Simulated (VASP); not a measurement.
**TlCl: single point with PBE+D3(BJ)**

The system is TlCl.

```
Tl Cl
1.0
     3.79644    0.00000    0.00000
     0.00000    3.79644    0.00000
     0.00000    0.00000    3.79644
Tl Cl
1 1
Direct
  0.00000 0.00000 0.00000
  0.50000 0.50000 0.50000
```

```json
{
 "Program": "VASP 6.6.1",
 "Task": "single point",
 "Functional": "PBE",
 "Dispersion": "D3(BJ)",
 "Potentials or basis": "VASP PAW PBE potentials, release 64 (Tl_d, Cl)",
 "Cutoff": "500 eV",
 "k mesh": "8 × 8 × 8",
 "Occupations": "gaussian, width 0.02 eV",
 "Spin": "no spin polarisation"
}
```

```
Pressure                   : 0.7 GPa
Band gap on the k mesh     : 2.01 eV
Dispersion energy per atom : -0.261 eV
```

Levels at points of the mesh, in eV from the valence-band top:
```tsv
k point	band 6	band 7	band 8	band 9	band 10	band 11	band 12	band 13	band 14	band 15
(0.00, 0.00, 0.00)	-9.74	-4.63	-1.67	-1.67	-1.67	7.76	7.76	7.93	7.93	7.93
(0.50, 0.00, 0.00)	-9.73	-5.64	-1.21	-1.21	0.00	2.01	6.57	6.57	8.67	11.60
(0.50, 0.50, 0.00)	-9.67	-3.42	-3.20	-3.20	-1.17	4.91	4.91	8.42	8.59	11.42
(0.50, 0.50, 0.50)	-9.66	-2.17	-2.17	-2.17	-2.13	2.42	2.42	2.42	13.01	13.01
```

Wall time 13 s on 1 thread of Intel(R) Xeon(R) Platinum 8488C (Sapphire Rapids) (shared host), peak memory 0.17 GiB.

Caveat: spin-orbit coupling is left out, which moves the levels of the heavy elements. Expect the measured gap to be larger: semilocal functionals such as PBE lack the derivative discontinuity.
